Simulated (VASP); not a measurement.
Here is a VASP 6.6.1 calculation.

File INCAR:

```
SYSTEM = Zn14Cu
PREC     = Accurate       ! precision mode
ENCUT    = 520            ! plane-wave cutoff, eV
EDIFF    = 1E-6           ! SCF threshold, eV
ISMEAR   = 0              ! smearing method
SIGMA    = 0.1            ! smearing width, eV
LREAL    = Auto         
LASPH    = .True.         ! aspherical terms in the spheres
NELM     = 100            ! most SCF steps
ALGO     = Normal         ! electronic algorithm
ISIF     = 2              ! what is computed and relaxed
LWAVE    = .False.        ! write WAVECAR
LCHARG   = .True.         ! write CHGCAR
GGA      = PE             ! functional
LELF     = .True.         ! ELF
LVHAR    = .True.       
NBANDS   = 102            ! bands
```

Contents of KPOINTS:

```
Automatic mesh
0
Gamma
  4 4 4
  0.5 0.5 0.5
```

Contents of POSCAR:

```
Zn14Cu
1.0
    3.9288069991      3.9288069991      3.9288069991
   -3.9288069991      3.9288069991     -3.9288069991
   -3.9288069991     -3.9288069991      3.9288069991
Cu Zn
1 14
Direct
    0.0000000000     -0.2601936622      0.2601936622
    0.2401913318      0.7604771672      0.0071901385
    0.0000000000      0.4976903971      0.5023096029
    0.2455097019      0.4991303689      0.2476044403
    0.5029518490      0.5028605720      0.0000912770
    0.0000000000      0.2468281696      0.7531718304
    0.2401913318      0.2330011933      0.4797141646
    0.4925603804      0.2479201331      0.2446402473
    0.7544902981      0.2536206670      0.0020947383
    0.2455097019     -0.0020947383      0.7463793330
    0.4970481510     -0.0000912770      0.4971394280
    0.7598086682     -0.0071901385      0.2395228328
    0.5074396196      0.7553597527      0.7520798669
    0.7544902981      0.7523955597      0.5008696311
    0.7598086682      0.5202858354      0.7669988067
```

Potentials or basis: VASP PAW PBE potentials, release 64 (Cu, Zn).

Run with:

```console
$ cat potpaw_PBE.64/Cu/POTCAR potpaw_PBE.64/Zn/POTCAR > POTCAR
$ mpirun -np 1 vasp_std > vasp.out
```

(1) What does it give for the band gap on the k mesh?

(2) Estimate the largest force.

(3) Estimate the pressure.

Answers

(1) zero (an odd number of electrons rules out a gap without spin polarisation).

(2) 0.015 eV/Å.

(3) -3.2 GPa.

Caveat: the cell differs from its parent crystal (atoms taken out, then relaxed in part).

Time and hardware: the PBE single point behind this (15 atoms in its input) took 11 min on one MPI rank of Intel Xeon 6975P-C (Granite Rapids). The host was shared with other jobs, which can slow a run.
